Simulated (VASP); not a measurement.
Input of a VASP 6.6.1 run:

INCAR

```
ALGO = Normal
EDIFF = 1E-6
ENCUT = 500
GGA = PE
GGA_COMPAT = False
ISIF = 2
ISMEAR = -1
LASPH = True
LCHARG = False
LREAL = False
LWAVE = False
NBANDS = 16
NELM = 120
PREC = Accurate
SIGMA = 0.05
```

KPOINTS

```
k-points
0
Gamma
  6 6 4
```

Contents of POSCAR:

```
Te
1.0
    4.3195080000      0.0000000000      0.0000000000
   -2.1597540000      3.7408040000      0.0000000000
    0.0000000000      0.0000000000      5.9442510000
Te
3
Direct
    0.2848580000      0.0000000000      0.3333330000
    0.0000000000      0.2848580000      0.6666670000
    0.7151420000      0.7151420000      0.0000000000
```

Potentials or basis: VASP PAW PBE potentials, release 64 (Te).

Run with:

```bash
$ cat potpaw_PBE.64/Te/POTCAR > POTCAR
$ mpirun -np 1 vasp_std > vasp.out
```

Question: Predict the pressure.

Answer: 2.7 GPa.

Question: Predict the band gap on the k mesh.

Answer: 0.04 eV.

Stress tensor (GPa, compression positive):
```
2.55 0.00 0.00
0.00 2.55 0.00
0.00 0.00 2.88
```

Caveat: spin-orbit coupling is left out, which moves the levels of the heavy elements. A k mesh can miss the band edges.

Cost: the PBE single point behind this (3 atoms in its input) took 25 s on one MPI rank of Intel Xeon 8481C. The host was shared with other jobs.
